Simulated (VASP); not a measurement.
Al16Se, 17 atoms in the cell. The cell holds a slab with vacuum, 17 atoms: a = 5.632 Å, b = 5.632 Å, c = 25.898 Å, α = 90.00°, β = 90.00°, γ = 120.00°. 

- Program: VASP 6.6.1
- Task: relaxation of the atoms
- Functional: PBE
- Dispersion: D3(BJ)
- Potentials or basis: VASP PAW PBE potentials, release 64 (Al, Se)
- Cutoff: 520 eV
- k mesh: 6 × 6 × 1
- Occupations: gaussian, width 0.1 eV
- Spin: no spin polarisation
- Dipole correction: yes
- Atoms held fixed (from 0): [0, 1, 2, 3, 4, 5, 6, 7, 8, 9, 10, 11, 12, 13, 14, 15]
- Further INCAR settings: LREAL = Auto; ALGO = Fast; EDIFF = 1e-07; IBRION = 2; EDIFFG = -0.02; NSW = 45
- Atoms held along some axes (from 0): atom 16 along a and b

Potentials or basis: VASP PAW PBE potentials, release 64 (Al, Se).

Launch:

```sh
$ cat potpaw_PBE.64/Al/POTCAR potpaw_PBE.64/Se/POTCAR > POTCAR
$ mpirun -np 1 vasp_std > vasp.out
```

Hardware: 1 thread of Oxide Virtual Turin-like Processor, with other jobs on the host.

Estimate the wall time of this run.

It took 32 min on 1 thread of Oxide Virtual Turin-like Processor, with other jobs on the host, peak memory 0.79 GiB. Counts: scf iterations 78, k points 7, ion steps 4.
